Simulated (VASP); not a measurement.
Si12O23 (a cell with a defect), 35 atoms in the cell. The cell holds a defect, 35 atoms: a = 7.292 Å, b = 7.292 Å, c = 9.804 Å, α = 70.36°, β = 70.36°, γ = 71.20°. 

- Program: VASP 6.6.1
- Task: single point
- Functional: PBE
- Potentials or basis: VASP PAW PBE potentials, release 64 (Si, O)
- Cutoff: 520 eV
- k mesh: 2 × 2 × 1
- Occupations: gaussian, width 0.05 eV
- Spin: no spin polarisation
- Dipole correction: no
- Further INCAR settings: LREAL = Auto; ALGO = Normal; EDIFF = 1e-06; NBANDS = 116

Potentials or basis: VASP PAW PBE potentials, release 64 (Si, O).

Launch:

```console
$ cat potpaw_PBE.64/Si/POTCAR potpaw_PBE.64/O/POTCAR > POTCAR
$ mpirun -np 1 vasp_std > vasp.out
```

Hardware: 1 thread of Oxide Virtual Turin-like Processor, with other jobs on the host.

Q: Estimate the wall time of this run.

A: Wall time 9.4 min on 1 thread of Oxide Virtual Turin-like Processor, on a shared host, peak memory 0.51 GiB. Counts: scf iterations 16, k points 4.
